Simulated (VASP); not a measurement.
ZrO2: single point with LDA

Crystal: ZrO2.

```
Zr O
1.0
    -2.00695    2.00695    5.34753
     2.00695   -2.00695    5.34753
     2.00695    2.00695   -5.34753
Zr O
2 4
Cartesian
  0.0000 2.0069 2.6738
  0.0000 0.0000 0.0000
  0.0000 2.0069 0.5201
  0.0000 0.0000 8.5414
  0.0000 0.0000 2.1537
  0.0000 2.0069 4.8275
```

```
Program             : VASP 6.6.1
Task                : single point
Functional          : LDA
Potentials or basis : VASP PAW LDA potentials, release 64 (Zr_sv, O)
Cutoff              : 600 eV
k mesh              : 6 × 6 × 6
Occupations         : gaussian, width 0.01 eV
Spin                : no spin polarisation
```

```json
{
 "Pressure": "-5.8 GPa",
 "Largest force": "0.116 eV/Å",
 "Band gap on the k mesh": "3.82 eV (least direct gap 4.03 eV)"
}
```

Forces on the atoms (eV/Å):
```
Zr   0.000  0.000  0.000
Zr   0.000  0.000  0.000
O    0.000  0.000  0.116
O    0.000  0.000  0.116
O    0.000  0.000 -0.116
O    0.000  0.000 -0.116
```

Stress tensor (GPa, compression positive):
```
-5.67  0.00  0.00
 0.00 -5.67  0.00
 0.00  0.00 -5.99
```

Levels at points of the mesh, in eV from the valence-band top:
| k point | band 22 | band 23 | band 24 | band 25 | band 26 | band 27 |
| --- | --- | --- | --- | --- | --- | --- |
| (0.00, 0.00, 0.00) | -0.30 | -0.28 | -0.28 | 3.82 | 4.92 | 5.47 |
| (0.50, 0.00, 0.00) | -0.63 | -0.53 | -0.28 | 5.25 | 5.29 | 5.79 |
| (0.50, 0.50, 0.00) | -1.36 | -0.06 | -0.06 | 5.22 | 5.22 | 5.46 |
| (0.50, 0.50, 0.50) | -0.62 | 0.00 | 0.00 | 4.32 | 4.32 | 6.27 |

Run time: 4.2 min on 1 thread of Intel Xeon 8259CL, on a shared host, peak memory 0.3 GiB.

Caveat: the cell stands under tension. A k mesh can miss the band edges.
